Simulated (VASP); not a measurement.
Zn48CO48 (a cell with a defect), 97 atoms in the cell. The cell holds a defect, 97 atoms: a = 11.362 Å, b = 11.362 Å, c = 10.588 Å, α = 90.00°, β = 90.00°, γ = 120.00°. 

* Program: VASP 6.6.1
* Task: single point
* Functional: PBE
* Potentials or basis: VASP PAW PBE potentials, release 64 (Zn, O, C)
* Cutoff: 520 eV
* k mesh: 1 × 1 × 1
* Occupations: fermi-dirac, width 0.01 eV
* Spin: no spin polarisation
* Dipole correction: no
* Further INCAR settings: LREAL = Auto; ALGO = Normal; EDIFF = 1e-06; NBANDS = 488

Potentials or basis: VASP PAW PBE potentials, release 64 (Zn, O, C).

The run is started by

```sh
$ cat potpaw_PBE.64/Zn/POTCAR potpaw_PBE.64/O/POTCAR potpaw_PBE.64/C/POTCAR > POTCAR
$ mpirun -np 1 vasp_gam > vasp.out
```

Hardware: 1 thread of AMD EPYC 7R13, on a shared host.

Task: How long does it take, and how much memory?

Result: Wall time 70 min on 1 thread of AMD EPYC 7R13 (shared host), peak memory 1.3 GiB. Counts: scf iterations 22, k points 1.
